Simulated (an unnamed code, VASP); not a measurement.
# Zn in VASP and in the unnamed code

File INCAR:

```
SYSTEM = Zn
PREC     = Accurate       ! precision mode
ENCUT    = 520            ! plane-wave cutoff, eV
EDIFF    = 1E-6           ! SCF threshold, eV
ISMEAR   = 0              ! smearing method
SIGMA    = 0.15           ! smearing width, eV
LREAL    = .FALSE.        ! projectors in reciprocal space
LASPH    = .TRUE.         ! aspherical terms in the spheres
NELM     = 80             ! most SCF steps
ALGO     = Fast           ! electronic algorithm
ISIF     = 2              ! what is computed and relaxed
LWAVE    = .FALSE.        ! write WAVECAR
LCHARG   = .TRUE.         ! write CHGCAR
GGA      = PS             ! functional
LELF     = .TRUE.         ! ELF
LVHAR    = .TRUE.       
NBANDS   = 19             ! bands
```

File KPOINTS:

```
regular mesh
0
G
  24 24 10
  0 0 0
```

Contents of POSCAR:

```
Zn
1.0
    2.6647980532      0.0000000000      0.0000000000
   -1.3323990266      2.3077828100      0.0000000000
    0.0000000000      0.0000000000      4.9467000000
Zn
2
Direct
    0.2799465587      0.7099983006      0.2500000000
    0.6666666667      0.3333333333      0.7500000000
```

Input for the unnamed code:

```yaml
crystal:
  lattice:
    - [2.6647980532, 0.0, 0.0]
    - [-1.3323990266, 2.30778281, 0.0]
    - [0.0, 0.0, 4.9467]
  atoms:
    - { symbol: Zn, position: [0.2799465587, 0.7099983006, 0.25] }
    - { symbol: Zn, position: [0.6666666667, 0.3333333333, 0.75] }
basis:
  ecutwfc: 420
kpoints:
  mp_grid: { grid: [24, 24, 10] }
hamiltonian:
  xc: pbesol
scf:
  occupations: { method: gaussian, width: 0.15 }
output:
  forces: true
  stress: true
  eigenvalues: true
```

Alike in both runs: task single point; functional PBEsol; k mesh 24 × 24 × 10; occupations gaussian, width 0.15 eV; no spin polarisation.

|  | VASP | unnamed code |
| --- | --- | --- |
| version | VASP 6.6.1 | unnamed code |
| potentials or method | VASP PAW PBE potentials, release 64 (Zn) | scalar-relativistic, plane waves, PAW |
| plane-wave cutoff (eV) | 520 | 420 |
| valence electrons in the cell | 24 | 24 |

```csv
,VASP,unnamed code,unnamed code less VASP
gap on the k mesh at the Fermi level (eV),none,none,-
pressure (GPa),-4.5,-5.1,-0.68
"traceless stress, the component that is largest in VASP (GPa)",1.97,2.08,+0.115
rms of the force components (eV/Å),0.047,0.046,-0.0007
```

VASP's potentials were made for PBE, not for PBEsol. Atom by atom the forces differ by 0.001 eV/Å (rms over components). A gap of «none» marks a metal or a gap that the smearing closes.

How long it took:

- unnamed code: 45 s of wall time on 1 thread of an Arm Neoverse V1, started by `dft run input.yaml --threads 1 --pin off --max-ram 2560MiB --backend cpu --events-out ev --progress --plain --runs-dir out`.

Each run was timed once on a host shared with other jobs, which can slow it. A run may also have computed things that aren't shown. The unnamed code was a development build.
